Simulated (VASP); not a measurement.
# Ge (P6/mmm) in VASP: further runs

Runs on Ge. Level: PBE. Tasks: single point.

All numbers are computed with VASP 6.6.1; they aren't measurements. Logs are shortened: lines on timing, memory, paths and dates and some standing lists are left out, and cuts for length are marked.

## Step 1: The cell of the first run

It takes space group P6/mmm (No. 191, hexagonal). Conventional cell: a = 4.909 Å, b = 4.909 Å, c = 2.786 Å, α = 90.00°, β = 90.00°, γ = 120.00°. Within 3.7 Å of Ge (site symmetry 6/mmm) lie 14 Ge at 2.79 to 3.16 Å. Within 3.7 Å of Ge (site symmetry -6m2) lie 11 Ge at 2.79 to 3.16 Å.

This isn't the form of Ge at room conditions, which is diamond.

## Step 2: Single point, PBE

INCAR

```
SYSTEM = Ge
PREC = Accurate
ENCUT = 520
EDIFF = 1E-6
ISMEAR = -1
SIGMA = 0.1
LREAL = .FALSE.
LASPH = .TRUE.
NELM = 80
ALGO = Normal
ISIF = 2
LWAVE = .FALSE.
LCHARG = .FALSE.
GGA = PE
NBANDS = 28
```

KPOINTS

```
regular mesh
0
G
  8 8 11
  0 0 0
```

POSCAR

```
Ge
1.0
    4.9087695479      0.0000000000      0.0000000000
   -2.4543847739      4.2511191298      0.0000000000
    0.0000000000      0.0000000000      2.7863357261
Ge
3
Direct
    0.0000000000      1.0000000000      0.0000000000
    0.3333333333      0.6666666667      0.5000000000
    0.6666666667      0.3333333333      0.5000000000
```

Potentials or basis: VASP PAW PBE potentials, release 64 (Ge_d).

Command:

```
> cat potpaw_PBE.64/Ge_d/POTCAR > POTCAR
> mpirun -np 1 vasp_std > vasp.out
```

OUTCAR:

```text
SYSTEM = Ge
   PREC = Accurate
   ENCUT = 520
   EDIFF = 1E-6
   ISMEAR = -1
   LREAL = .FALSE.
   LASPH = .TRUE.
   NELM = 80
   ISIF = 2
   GGA = PE

 ion  position               nearest neighbor table
   1  0.000  0.000  0.000-
   2  0.333  0.667  0.500-   3 2.83   3 2.83   3 2.83
   3  0.667  0.333  0.500-   2 2.83   2 2.83   2 2.83

  LATTYP: Found a hexagonal cell.
 ALAT       =     4.9087695479
 C/A-ratio  =     0.5676240652

  Lattice vectors:

 A1 = (   4.9087695479,   0.0000000000,   0.0000000000)
 A2 = (  -2.4543847739,   4.2511191298,   0.0000000000)
 A3 = (   0.0000000000,   0.0000000000,   2.7863357261)

Analysis of symmetry for initial positions (statically):
=====================================================================
 Subroutine PRICEL returns:
 Original cell was already a primitive cell.

 Routine SETGRP: Setting up the symmetry group for a
 hexagonal supercell.

 Subroutine GETGRP returns: Found 24 space group operations
 (whereof 24 operations were pure point group operations)
 out of a pool of 24 trial point group operations.

The static configuration has the point symmetry D_6h.

Analysis of symmetry for dynamics (positions and initial velocities):
=====================================================================
 Subroutine PRICEL returns:
 Original cell was already a primitive cell.

 Routine SETGRP: Setting up the symmetry group for a
 hexagonal supercell.

 Subroutine GETGRP returns: Found 24 space group operations
 (whereof 24 operations were pure point group operations)
 out of a pool of 24 trial point group operations.

The dynamic configuration has the point symmetry D_6h.

 Subroutine INISYM returns: Found 24 space group operations
 (whereof 24 operations are pure point group operations),
 and found     1 'primitive' translations

----------------------------------------------------------------------------------------

                                     Primitive cell

  volume of cell :      58.1446

  direct lattice vectors                    reciprocal lattice vectors
     4.908769548  0.000000000  0.000000000     0.203717040  0.117616088  0.000000000
    -2.454384774  4.251119130  0.000000000     0.000000000  0.235232175  0.000000000
     0.000000000  0.000000000  2.786335726     0.000000000  0.000000000  0.358894296

  length of vectors
     4.908769548  4.908769548  2.786335726     0.235232175  0.235232175  0.358894296

  position of ions in fractional coordinates (direct lattice)
     0.000000000  0.000000000  0.000000000
     0.333333333  0.666666667  0.500000000
     0.666666667  0.333333333  0.500000000

  ion indices of the primitive-cell ions
   primitive index   ion index
                 1           1
                 2           2
                 3           3

----------------------------------------------------------------------------------------

 KPOINTS: regular mesh

Automatic generation of k-mesh.
 Grid dimensions read from file:
 generate k-points for:    8    8   11

 Generating k-lattice:

  Cartesian coordinates                     Fractional coordinates (reciprocal lattice)
     0.025464630  0.014702011  0.000000000     0.125000000  0.000000000  0.000000000
     0.000000000  0.029404022  0.000000000     0.000000000  0.125000000  0.000000000
     0.000000000  0.000000000  0.032626754     0.000000000  0.000000000  0.090909091

  Length of vectors
     0.029404022  0.029404022  0.032626754

  Shift w.r.t. Gamma in fractional coordinates (k-lattice)
     0.000000000  0.000000000  0.000000000

 Subroutine IBZKPT returns following result:
 ===========================================

 Found     60 irreducible k-points:

 Following reciprocal coordinates:
            Coordinates               Weight
  0.000000  0.000000  0.000000      1.000000
  0.125000  0.000000  0.000000      6.000000
  0.250000  0.000000  0.000000      6.000000
  0.375000  0.000000  0.000000      6.000000
  0.500000  0.000000  0.000000      3.000000
  0.125000  0.125000  0.000000      6.000000
[... 16 lines left out ...]
  0.250000  0.000000  0.181818     12.000000
  0.375000  0.000000  0.181818     12.000000
 [... further k-points ...]
   k-points           NKPTS =     60   k-points in BZ     NKDIM =     60   number of bands    NBANDS=     28
   number of dos      NEDOS =    301   number of ions     NIONS =      3
   total plane-waves  NPLWV =  38400
   dimension x,y,z NGX =    40 NGY =   40 NGZ =   24
   dimension x,y,z NGXF=    80 NGYF=   80 NGZF=   48
   ions per type =               3
   NGX,Y,Z   is equivalent  to a cutoff of  13.55, 13.55, 14.32 a.u.
   NGXF,Y,Z  is equivalent  to a cutoff of  27.09, 27.09, 28.64 a.u.
 SYSTEM =  Ge
   PREC   = accura    normal or accurate (medium, high low for compatibility)
   ISTART =      0    job   : 0-new  1-cont  2-samecut
   ICHARG =      2    charge: 1-file 2-atom 10-const
   ISPIN  =      1    spin polarized calculation?
   LNONCOLLINEAR =      F non collinear calculations
   LSORBIT =      F    spin-orbit coupling
   LASPH  =      T    aspherical Exc in radial PAW
   ENCUT  =  520.0 eV  38.22 Ry    6.18 a.u.   9.13  9.13  5.18*2*pi/ulx,y,z
   NELM   =     80;   NELMIN=  2; NELMDL= -5     # of ELM steps
   EDIFF  = 0.1E-05   stopping-criterion for ELM
   LREAL  =      F    real-space projection
   EDIFFG = 0.1E-04   stopping-criterion for IOM
   NSW    =      0    number of steps for IOM
   IBRION =     -1    ionic relax: 0-MD 1-quasi-New 2-CG
   NFREE  =      0    steps in history (QN), initial steepest desc. (CG)
   ISIF   =      2    stress and relaxation
   ISYM   =      2    0-nonsym 1-usesym 2-fastsym
   POTIM  = 0.5000    time-step for ionic-motion
   TEBEG  =    0.0;   TEEND  =   0.0 temperature during run
   PSTRESS=    0.0 pullay stress
   NELECT =      42.0000    total number of electrons
   NUPDOWN=      -1.0000    fix difference up-down
   EMIN   =  10.00;   EMAX   =-10.00  energy-range for DOS
   EFERMI =   0.00;   METHOD = LEGACY
   ISMEAR =    -1;   SIGMA  =   0.10  broadening in eV -4-tet -1-fermi 0-gaus
   EFERMI_NEDOS =   21; number of points for ismear=-14 and -15
   IALGO  =     38    algorithm
   IMIX   =      4    mixing-type and parameters
     AMIX     =   0.40;   BMIX     =  1.00
     AMIX_MAG =   1.60;   BMIX_MAG =  1.00
  volume/ion in A,a.u.               =      19.38       130.79
  Fermi-wavevector in a.u.,A,eV,Ry     =   1.468886  2.775792 29.356292  2.157627
  Thomas-Fermi vector in A             =   2.584330
   LORBIT       =      0    0 simple, 1 ext, 2 COOP (PROOUT), +10 PAW based schemes
   GGA     = PE    functional components
   LHFCALC =     F    Hartree Fock is set to
   AEXX    =    0.0000 exact exchange contribution
   IVDW    =     0    specifies the selected vdW correction
   LEPSILON=     F    determine dielectric tensor
   LRPA    =     F    only Hartree local field effects (RPA)
 non-spin polarized calculation
  energy-cutoff  :      520.00
  volume of cell :       58.14
 maximum number of plane-waves:      1588
 NGX is ok and might be reduce to    40

 number of electron      42.0000009 magnetization

 Free energy of the ion-electron system (eV)
  ---------------------------------------------------
  ext. energy  EPLUGINS =         0.00000000
  ---------------------------------------------------
  free energy    TOTEN  =       -12.60266795 eV

  energy without entropy =      -12.55998573  energy(sigma->0) =      -12.58132684

 E-fermi :   6.4227     XC(G=0): -11.1552

 val. band max:        6.3967299729   @ k =   0.2500   0.2500   0.3636
 cond. band min:       6.4618480419   @ k =   0.2500   0.0000   0.1818
 fundamental gap:      0.0651180691
 Fermi energy:         6.4227168801

 k-point     1 :       0.0000    0.0000    0.0000
  band No.  band energies     occupation
      1     -18.4385      2.00000
      2     -18.3711      2.00000
      3     -18.3711      2.00000
      4     -18.3223      2.00000
      5     -18.3223      2.00000
      6     -18.2436      2.00000
[... 20 lines left out ...]
     27      16.4654      0.00000
     28      16.6014      0.00000

 k-point     2 :       0.1250    0.0000    0.0000
  band No.  band energies     occupation
      1     -18.4383      2.00000
      2     -18.3714      2.00000
      3     -18.3714      2.00000
      4     -18.3224      2.00000
      5     -18.3222      2.00000
      6     -18.2427      2.00000
[... 20 lines left out ...]
     27      16.2428      0.00000
     28      16.4012      0.00000

 k-point     3 :       0.2500    0.0000    0.0000
  band No.  band energies     occupation
      1     -18.4380      2.00000
      2     -18.3723      2.00000
      3     -18.3722      2.00000
      4     -18.3227      2.00000
      5     -18.3219      2.00000
      6     -18.2399      2.00000
[... 20 lines left out ...]
     27      16.0284      0.00000
     28      16.0662      0.00000

 k-point     4 :       0.3750    0.0000    0.0000
  band No.  band energies     occupation
      1     -18.4376      2.00000
      2     -18.3736      2.00000
      3     -18.3730      2.00000
      4     -18.3230      2.00000
      5     -18.3216      2.00000
      6     -18.2354      2.00000
[... 20 lines left out ...]
     27      15.8190      0.00000
     28      16.2784      0.00000

 k-point     5 :       0.5000    0.0000    0.0000
  band No.  band energies     occupation
      1     -18.4374      2.00000
      2     -18.3742      2.00000
      3     -18.3733      2.00000
      4     -18.3231      2.00000
      5     -18.3214      2.00000
      6     -18.2318      2.00000
[... 20 lines left out ...]
     27      15.0613      0.00000
     28      15.7292      0.00000

 k-point     6 :       0.1250    0.1250    0.0000
  band No.  band energies     occupation
      1     -18.4381      2.00000
      2     -18.3721      2.00000
      3     -18.3719      2.00000
      4     -18.3226      2.00000
      5     -18.3221      2.00000
      6     -18.2408      2.00000
[... 463 lines left out ...]
      5     -18.3418      2.00000
      6     -18.1978      2.00000
[... 20 lines left out ...]
     27      14.2178      0.00000
     28      17.2640      0.00000

 k-point    22 :       0.1250    0.0000    0.1818
  band No.  band energies     occupation
      1     -18.3901      2.00000
      2     -18.3709      2.00000
      3     -18.3707      2.00000
      4     -18.3418      2.00000
      5     -18.3418      2.00000
      6     -18.1969      2.00000
[... 20 lines left out ...]
     27      13.8830      0.00000
     28      17.2982      0.00000

 k-point    23 :       0.2500    0.0000    0.1818
  band No.  band energies     occupation
      1     -18.3899      2.00000
      2     -18.3710      2.00000
      3     -18.3707      2.00000
      4     -18.3417      2.00000
      5     -18.3414      2.00000
      6     -18.1949      2.00000
[... 20 lines left out ...]
     27      12.9557      0.00000
     28      16.5595      0.00000

 k-point    24 :       0.3750    0.0000    0.1818
  band No.  band energies     occupation
      1     -18.3898      2.00000
      2     -18.3711      2.00000
      3     -18.3709      2.00000
      4     -18.3417      2.00000
      5     -18.3406      2.00000
      6     -18.1930      2.00000
[... 20 lines left out ...]
     27      11.7048      0.00000
     28      15.7468      0.00000

 [... further k-points ...]

------------------------ aborting loop because EDIFF is reached ----------------------------------------

  FORCE on cell =-STRESS in cart. coord.  units (eV):
  Direction    XX          YY          ZZ          XY          YZ          ZX
  --------------------------------------------------------------------------------------
  -------------------------------------------------------------------------------------
  Total        0.0012191      0.0012191      0.0016496      0.0000000      0.0000000     -0.0000000
  in kB        0.0335930      0.0335930      0.0454559      0.0000000      0.0000000     -0.0000000
  external PRESSURE =       0.0375473 kB  Pullay stress =       0.0000000 kB

 VOLUME and BASIS-vectors are now :
 -----------------------------------------------------------------------------
  energy-cutoff  :      520.00
  volume of cell :       58.14
      direct lattice vectors                 reciprocal lattice vectors
     4.908769548  0.000000000  0.000000000     0.203717040  0.117616088  0.000000000
    -2.454384774  4.251119130  0.000000000     0.000000000  0.235232175  0.000000000
     0.000000000  0.000000000  2.786335726     0.000000000  0.000000000  0.358894296

 POSITION                                       TOTAL-FORCE (eV/Angst)
 -----------------------------------------------------------------------------------
      0.00000      0.00000      0.00000         0.000000     -0.000000     -0.000000
     -0.00000      2.83408      1.39317         0.000000     -0.000000     -0.000000
      2.45438      1.41704      1.39317        -0.000000      0.000000      0.000000
 -----------------------------------------------------------------------------------
    total drift:                               -0.000000      0.000000      0.000000

  FREE ENERGIE OF THE ION-ELECTRON SYSTEM (eV)
  ---------------------------------------------------
  free  energy   TOTEN  =       -12.6026679459 eV

  energy  without entropy=      -12.5599857254  energy(sigma->0) =      -12.58132684
```

It took 3.1 min on 1 thread of Oxide Virtual Turin-like, shared host; peak memory 0.19 GiB.

Results:

```yaml
Free_energy: -12.6027 eV
Pressure: 0.0 GPa
Band_gap_on_the_k_mesh: zero (bands 21 and 22 overlap by 4.67 eV)
```

## Step 3: Single point, PBE (17.06 Å³/atom)

This run uses another cell than the first one, of 17.06 Å³/atom.

INCAR

```
SYSTEM = Ge
  ALGO = Normal
  EDIFF = 1E-7
  ENCUT = 520
  GGA = PE
  ISIF = 2
  ISMEAR = -1
  LASPH = .True.
  LCHARG = .False.
  LREAL = .False.
  LWAVE = .False.
  NBANDS = 28
  NELM = 100
  PREC = Accurate
  SIGMA = 0.1
```

KPOINTS

```
k-points
0
Gamma
  10 10 15
  0 0 0
```

POSCAR

```
Ge
1.0
    4.7039951771      0.0000000000      0.0000000000
   -2.3519975885      4.0737793226      0.0000000000
    0.0000000000      0.0000000000      2.6701008653
Ge
3
Direct
    0.0000000000      1.0000000000      0.0000000000
    0.3333333333      0.6666666667      0.5000000000
    0.6666666667      0.3333333333      0.5000000000
```

Potentials or basis: VASP PAW PBE potentials, release 64 (Ge_d).

Command:

```
> cat potpaw_PBE.64/Ge_d/POTCAR > POTCAR
> mpirun -np 1 vasp_std > vasp.out
```

Wall time 4.8 min (1 thread of Oxide Virtual Turin-like, shared host); peak memory 0.21 GiB.

It converged, with:

* Free energy: -12.3594 eV
* Pressure: 11.1 GPa
* Band gap on the k mesh: zero (bands 21 and 22 overlap by 5.72 eV)

Stress tensor (GPa, compression positive):
```
10.87  0.00  0.00
 0.00 10.87  0.00
 0.00  0.00 11.63
```

Levels at points of the mesh, in eV from the Fermi level:
```
           k point  band 18  band 19  band 20  band 21  band 22  band 23  band 24  band 25
(0.00, 0.00, 0.00)    -6.61    -3.79    -3.79    -3.70    -3.70     5.81     9.50     9.50
(0.50, 0.00, 0.00)    -8.15    -6.12     1.05     1.16     2.81     3.08     4.83     7.95
```

Caveat: the cell stands under pressure.

## Step 4: Single point, PBE (17.83 Å³/atom)

This run uses another cell than the first one, of 17.83 Å³/atom.

INCAR

```
SYSTEM = Ge
ALGO = Normal
EDIFF = 1E-6
ENCUT = 520
GGA = PE
ISIF = 2
ISMEAR = -1
LASPH = .TRUE.
LCHARG = .TRUE.
LELF = .TRUE.
LREAL = .FALSE.
LVHAR = .TRUE.
LWAVE = .FALSE.
NBANDS = 28
NELM = 80
PREC = Accurate
SIGMA = 0.1
```

KPOINTS

```
k-points
0
G
  10 10 15
  0 0 0
```

POSCAR

```
Ge
1.0
    4.7742144128      0.0000000000      0.0000000000
   -2.3871072064      4.1345909646      0.0000000000
    0.0000000000      0.0000000000      2.7099589933
Ge
3
Direct
    0.0000000000      1.0000000000      0.0000000000
    0.3333333333      0.6666666667      0.5000000000
    0.6666666667      0.3333333333      0.5000000000
```

Command:

```
> cat potpaw_PBE.64/Ge_d/POTCAR > POTCAR
> mpirun -np 1 vasp_std > vasp.out
```

It took 4.5 min on 1 thread of Oxide Virtual Turin-like, shared host; peak memory 0.22 GiB.

It converged, with:

```
Free energy            : -12.4884 eV
Pressure               : 6.6 GPa
Band gap on the k mesh : zero (bands 21 and 22 overlap by 5.45 eV)
```

Stress tensor (GPa, compression positive):
```
6.45 0.00 0.00
0.00 6.45 0.00
0.00 0.00 6.99
```

Levels at points of the mesh, in eV from the Fermi level:
| k point | band 19 | band 20 | band 21 | band 22 | band 23 | band 24 |
| --- | --- | --- | --- | --- | --- | --- |
| (0.00, 0.00, 0.00) | -3.58 | -3.58 | -3.50 | -3.50 | 5.61 | 9.06 |
| (0.50, 0.00, 0.00) | -5.83 | 0.95 | 1.05 | 2.77 | 3.05 | 4.65 |

Caveat: the cell stands under pressure.

## Step 5: The runs side by side

| cell | k mesh | gap on the mesh (eV) | pressure (GPa) |
| --- | --- | --- | --- |
| a = 4.909, b = 4.909, c = 2.786 Å, angles 90.0, 90.0, 120.0°, 3 atoms | 8 × 8 × 11 | none | 0.0 |
| a = 4.704, b = 4.704, c = 2.670 Å, angles 90.0, 90.0, 120.0°, 3 atoms | 10 × 10 × 15 | none | 11.1 |
| a = 4.774, b = 4.774, c = 2.710 Å, angles 90.0, 90.0, 120.0°, 3 atoms | 10 × 10 × 15 | none | 6.6 |

Alike in all rows: task single point; level PBE; potentials or basis VASP PAW PBE potentials, release 64 (Ge_d); no spin polarisation; cutoff (eV) 520; smearing fermi-dirac 0.1 eV.

Caveats: the cell stands under pressure (at least some runs).

Absolute energies hang on the potentials; compare differences alone.

The gap in the log of VASP goes by the Fermi energy; the results here count the filled bands.